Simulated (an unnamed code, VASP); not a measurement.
## TaNbO: VASP beside the unnamed code

```
Ta Nb O
1.0
     2.95095    0.00000    0.00000
    -0.03032    3.29797    0.00000
    -0.42326   -0.38380    4.12507
Ta Nb O
1 1 1
Cartesian
  0.0000 0.0000 0.0000
  1.2487 1.4571 2.0625
  -0.2116 -0.1919 2.0625
```

Change from the starting cell: the structure that the rattled cell fell into.

Alike in both runs: task relaxation of cell and atoms; functional PBE; k mesh 6 × 6 × 4; occupations gaussian, width 0.1 eV; no spin polarisation.

|  | VASP | unnamed code |
| --- | --- | --- |
| version | VASP 6.6.1 | unnamed code |
| potentials or method | VASP PAW PBE potentials, release 64 (Ta_pv, Nb_sv, O), cutoff 600 eV | scalar-relativistic, plane waves, PAW |
| valence electrons in the cell | 30 | 32 |

```csv
,VASP,unnamed code,unnamed code less VASP
"gap on the k mesh at the Fermi level, each at its own relaxed structure (eV)",none,none,-
relaxed volume (Å³/atom),13.73,13.72,-0.004
relaxed cell length with the largest relative difference (Å),4.355,4.348,-0.0061
```

A gap of «none» marks a metal or a gap that the smearing closes. VASP's potentials hold 30 valence electrons a cell and the unnamed code's 32, so a difference there can come from the potentials and not from the codes.

The k mesh is coarse, so the values compare programs but aren't converged. Spin-orbit coupling is off throughout.

Run times:

|  | VASP | unnamed code |
| --- | --- | --- |
| wall time | not given | 26 s |
| run on | 1 core | 1 thread |
| processor | Intel Xeon 6975P-C | Intel Xeon at 2.7 GHz |
| launch command | `mpirun -np 1 vasp_std > vasp.out` | `dft run input.yaml --threads 1 --pin off --max-ram 2560MiB --backend cpu --events-out ev --progress --plain --runs-dir out` |

Each run was timed once on a host shared with other jobs, which can slow it. The unnamed code's time covers its whole relaxation, of 9 steps. The unnamed code was a development build. These times show the scale of the cost.
